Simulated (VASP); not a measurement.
Write the native input for VASP 6.6.1 that does the following.

| Property | Result |
| --- | --- |
| Task | single point |
| Functional | PBE |
| Potentials or basis | VASP PAW PBE potentials, release 64 (Al, N) |
| Cutoff | 520 eV |
| k mesh | 9 × 9 × 1 |
| Occupations | gaussian, width 0.02 eV |
| Spin | no spin polarisation |
| Dipole correction | yes |
| Further INCAR settings | ALGO = Normal; EDIFF = 1e-06; NBANDS = 11; NELMDL = -8 |

The structure of AlN lies in POSCAR:

```
AlN
1.0
    2.9820000000      0.0000000000      0.0000000000
   -1.4910000000      2.5824877541      0.0000000000
    0.0000000000      0.0000000000     28.0000000000
Al N
1 1
Direct
    0.3333333333      0.6666666667      0.5076607143
    0.6666666667      0.3333333333      0.4923392857
```

One way to write it, as run:

INCAR

```
ALGO = Normal
DIPOL = 0.5 0.5 0.500
EDIFF = 1E-6
ENCUT = 520
GGA = PE
GGA_COMPAT = False
IDIPOL = 3
ISIF = 2
ISMEAR = 0
LASPH = True
LCHARG = False
LDIPOL = True
LREAL = False
LWAVE = False
NBANDS = 11
NELM = 120
NELMDL = -8
PREC = Accurate
SIGMA = 0.02
```

KPOINTS

```
k-points
0
Gamma
  9 9 1
```

Potentials or basis: VASP PAW PBE potentials, release 64 (Al, N).

Run with:

```bash
$ cat potpaw_PBE.64/Al/POTCAR potpaw_PBE.64/N/POTCAR > POTCAR
$ mpirun -np 1 vasp_std > vasp.out
```

It gave:

```
Largest force          : 2.033 eV/Å
Band gap on the k mesh : 1.97 eV (least direct gap 2.03 eV)
```

It took 54 s on 1 thread of Intel Xeon 8481C (shared host), peak memory 0.33 GiB.
